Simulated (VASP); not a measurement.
A run of VASP 6.6.1 is set up as follows.

File INCAR:

```
SYSTEM = Al2Cl
ALGO = Normal
EDIFF = 1E-6
ENCUT = 500
GGA = PE
GGA_COMPAT = .FALSE.
ISIF = 2
ISMEAR = 0
LASPH = .TRUE.
LCHARG = .FALSE.
LREAL = .FALSE.
LWAVE = .FALSE.
NBANDS = 22
NELM = 120
PREC = Accurate
SIGMA = 0.1
```

The input KPOINTS:

```
k-points
0
G
  6 6 2
  0 0 0
```

Contents of POSCAR:

```
Al2Cl
1.0
    3.4816448360      0.0000000000      0.0000000000
    0.0000000000      3.4816448360      0.0000000000
    0.0000000000      0.0000000000     10.0403109188
Al Cl
4 2
Direct
    0.0000000000      0.5000000000      0.1250000000
    0.0000000000      0.5000000000      0.6250000000
    0.5000000000      0.0000000000      0.3750000000
    0.5000000000      0.0000000000      0.8750000000
    0.0000000000      0.0000000000      0.0000000000
    0.5000000000      0.5000000000      0.5000000000
```

Potentials or basis: VASP PAW PBE potentials, release 64 (Al, Cl).

The run is started by

```sh
$ cat potpaw_PBE.64/Al/POTCAR potpaw_PBE.64/Cl/POTCAR > POTCAR
$ mpirun -np 1 vasp_std > vasp.out
```

Problem. Predict the band gap on the k mesh.

Solution. Zero (bands 13 and 14 overlap by 1.80 eV).

Problem. Estimate the largest force.

Solution. 5.116 eV/Å.

Stress tensor (GPa, compression positive):
```
19.22  0.00  0.00
 0.00 19.22  0.00
 0.00  0.00 19.56
```

Caveat: the cell stands under pressure; forces of over 1 eV/Å act on the atoms, so gaps and moduli don't describe the material at rest.

Timing: the PBE single point behind this (6 atoms in its input) took 35 s of wall time on one MPI rank of Intel Xeon 8481C. The host was shared, so the time is rough.
